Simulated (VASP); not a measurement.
Set up this calculation in VASP 6.6.1, as the native input.

- Task: electric field gradients
- Functional: PBEsol
- Potentials or basis: VASP PAW PBE potentials, release 64 (Sb)
- Cutoff: 400 eV
- k mesh: 9 × 9 × 9
- Occupations: fermi-dirac, width 0.05 eV
- Spin: no spin polarisation
- Dipole correction: no
- Further INCAR settings: ALGO = Normal; EDIFF = 1e-08; NBANDS = 12

The structure of Sb lies in POSCAR:

```
Sb
1.0
    2.1542000000      1.2437279499      3.7580000000
   -2.1542000000      1.2437279499      3.7580000000
    0.0000000000     -2.4874558998      3.7580000000
Sb
2
Direct
    0.2334900000      0.2334900000      0.2334900000
    0.7665100000      0.7665100000      0.7665100000
```

One way to write it, as run:

INCAR

```
  PREC = Accurate
  ENCUT = 400
  EDIFF = 1E-8
  ISMEAR = -1
  SIGMA = 0.05
  LREAL = F
  LASPH = T
  NELM = 120
  ALGO = Normal
  ISIF = 2
  LWAVE = F
  LCHARG = F
  GGA = PS
  LEFG = T
  NBANDS = 12
  GGA_COMPAT = F
```

KPOINTS

```
Automatic mesh
0
Gamma
  9 9 9
```

Potentials or basis: VASP PAW PBE potentials, release 64 (Sb).

Run with:

```sh
$ cat potpaw_PBE.64/Sb/POTCAR > POTCAR
$ mpirun -np 1 vasp_std > vasp.out
```

It gave:

```yaml
Pressure: 0.2 GPa
Largest_force: 0.177 eV/Å
Largest_electric_field_gradient_by_atom: Sb -43.1 V/Å²
```

Caveat: without QUAD_EFG the Cq values of the log hold for a quadrupole moment of 1 mb, not for the nuclei; the PAW data sets were made with another functional, which shifts forces and pressure a little.

Wall time 54 s on 1 thread of Intel(R) Xeon(R) Processor (Emerald Rapids), with other jobs on the host, peak memory 0.18 GiB.
